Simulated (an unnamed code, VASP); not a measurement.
# BaTiO3 in VASP and in the unnamed code

The input INCAR:

```
ALGO = Normal ; EDIFF = 1E-6
ENCUT = 1340 ; GGA = PE
GGA_COMPAT = F ; ISIF = 2
ISMEAR = 0 ; LASPH = T
LCHARG = T ; LELF = T
LREAL = F ; LVHAR = T
LWAVE = F ; NBANDS = 28
NELM = 120 ; PREC = Accurate
SIGMA = 0.02
```

File KPOINTS:

```
k-points
0
Gamma
  6 6 6
```

Contents of POSCAR:

```
BaTiO3
1.0
    2.8387247954      1.6389385248      2.3298372614
   -2.8387247954      1.6389385248      2.3298372614
    0.0000000000     -3.2778770496      2.3298372614
Ba Ti O
1 1 3
Direct
    0.0013715972      0.0013715972      0.0013715972
    0.5140928986      0.5140928986      0.5140928986
    0.4878301514      0.9799762015      0.4878301514
    0.4878301514      0.4878301514      0.9799762015
    0.9799762015      0.4878301514      0.4878301514
```

Input for the unnamed code:

```yaml
crystal:
  lattice:
    - [2.8387247954, 1.6389385248, 2.3298372614]
    - [-2.8387247954, 1.6389385248, 2.3298372614]
    - [0.0, -3.2778770496, 2.3298372614]
  atoms:
    - { symbol: Ba, position: [0.0013715972, 0.0013715972, 0.0013715972] }
    - { symbol: Ti, position: [0.5140928986, 0.5140928986, 0.5140928986] }
    - { symbol: O, position: [0.4878301514, 0.9799762015, 0.4878301514] }
    - { symbol: O, position: [0.4878301514, 0.4878301514, 0.9799762015] }
    - { symbol: O, position: [0.9799762015, 0.4878301514, 0.4878301514] }
basis:
  ecutwfc: 420
kpoints:
  mp_grid: { grid: [6, 6, 6] }
  band_path: { path: [VBM, CBM], npoints: 2 }
hamiltonian:
  xc: pbe
scf:
  occupations: { method: gaussian, width: 0.02 }
output:
  forces: true
  stress: true
  eigenvalues: true
checkpoint:
  read: start.run
  write: ck
  compress: false
  write_wavefunctions: false
  write_every: 100000
```

Alike in both runs: task single point; functional PBE; k mesh 6 × 6 × 6; occupations gaussian, width 0.02 eV; no spin polarisation.

|  | VASP | unnamed code |
| --- | --- | --- |
| version | VASP 6.6.1 | unnamed code |
| potentials or method | VASP PAW PBE potentials, release 64 (Ba_sv, Ti_sv, O_h) | scalar-relativistic, plane waves, PAW |
| plane-wave cutoff (eV) | 1340 | 420 |
| valence electrons in the cell | 40 | 40 |

```tsv
	VASP	unnamed code	unnamed code less VASP
gap on the k mesh at the Fermi level (eV)	2.41	2.45	+0.047
least direct gap on the mesh (eV)	2.84	2.85	+0.010
pressure (GPa)	4.5	3.0	-1.48
rms of the force components (eV/Å)	0.019	0.000	-0.0191
```

Atom by atom the forces differ by 0.020 eV/Å (rms over components). With one functional, cell and mesh, what is left measures potentials, basis and numerics.

Neither program's run includes spin-orbit coupling.

Run times:

|  | VASP | unnamed code |
| --- | --- | --- |
| wall time | not given | 22 s |
| run on | 1 core | 1 thread |
| processor | Intel Xeon Platinum 8375C (Ice Lake) | Arm Neoverse V1 |
| launch command | `mpirun -np 1 vasp_std > vasp.out` | `dft run input.yaml --threads 1 --pin off --max-ram 2560MiB --backend cpu --events-out ev --progress --plain --runs-dir out` |

Each run was timed once on a host shared with other jobs, which can slow it. A run may also have computed things that aren't shown. The unnamed code was a development build. These times show the scale of the cost.
